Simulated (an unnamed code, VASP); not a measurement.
**One calculation of Co, two programs**

File INCAR:

```
PREC = Accurate ; ENCUT = 520
EDIFF = 1E-8 ; ISMEAR = -1
SIGMA = 0.03 ; LREAL = F
LASPH = T ; NELM = 150
ALGO = Normal ; ISIF = 2
LWAVE = F ; LCHARG = F
ISPIN = 2 ; MAGMOM = 2 2
LORBIT = 11 ; LMAXMIX = 4
LEFG = T ; NBANDS = 20
```

File KPOINTS:

```
regular mesh
0
Gamma
  17 17 9
```

The input POSCAR:

```
Co
1.0
    2.5125316956      0.0000000000      0.0000000000
   -1.2562658478      2.1759162762      0.0000000000
    0.0000000000      0.0000000000      4.0870761931
Co
2
Direct
    0.3333333333      0.6666666667      0.2500000000
    0.6666666667      0.3333333333      0.7500000000
```

Input for the unnamed code:

```yaml
crystal:
  lattice:
    - [2.5125316956, 0.0, 0.0]
    - [-1.2562658478, 2.1759162762, 0.0]
    - [0.0, 0.0, 4.0870761931]
  atoms:
    - { symbol: Co, position: [0.3333333333, 0.6666666667, 0.25], spin: 2.0 }
    - { symbol: Co, position: [0.6666666667, 0.3333333333, 0.75], spin: 2.0 }
magnetization:
  spin_polarized: true
kpoints:
  mp_grid: { grid: [17, 17, 9] }
scf:
  occupations: { method: fermi_dirac, width: 0.03 }
  algorithm: density_mixing
hamiltonian:
  xc: lda
  pseudopotentials: { kind: paw }
output:
  forces: true
  stress: true
  eigenvalues: true
  efg: { contact_densities: true }
  write_density: true
  write_potential: true
  elf: true
  volumetric_format: npy
```

Alike in both runs: task electric field gradients; functional LDA; k mesh 17 × 17 × 9; occupations fermi-dirac, width 0.03 eV; collinear spin.

|  | VASP | unnamed code |
| --- | --- | --- |
| version | VASP 6.6.1 | unnamed code |
| potentials or method | VASP PAW LDA potentials, release 64 (Co) | PAW with the unnamed code's default frozen-core files, scalar-relativistic |
| plane-wave cutoff (eV) | 520 | 420 |
| valence electrons in the cell | 18 | 34 |

|  | VASP | unnamed code | unnamed code less VASP |
| --- | --- | --- | --- |
| gap on the k mesh at the Fermi level (eV) | none | none | - |
| pressure (GPa) | -23.5 | -22.8 | +0.67 |
| traceless stress, the component that is largest in VASP (GPa) | -1.67 | -1.57 | +0.096 |
| net moment per atom (μB) | 1.58 | 1.61 | +0.029 |
| size of the moment on the site where the two differ most (μB) | 1.59 | 1.67 | +0.075 |

LDA's correlation is that of Perdew and Zunger in VASP and of Perdew and Wang (1992) in the unnamed code. Site moments also hang on the region over which each program counts them. A gap of «none» marks a metal or a gap that the smearing closes. VASP's potentials hold 18 valence electrons a cell and the unnamed code's 34, so a difference there can come from the potentials and not from the codes.

Run times:

- unnamed code: 11 s of wall time on 1 thread (processor not recorded), started by `dft run input.yaml --threads 1 --pin off --max-ram 3072MiB --backend cpu --events-out ev --progress --plain --runs-dir out`.

Each run was timed once on a host shared with other jobs, which can slow it. A time includes anything else that the run computed. The unnamed code was a development build. These times show the scale of the cost.
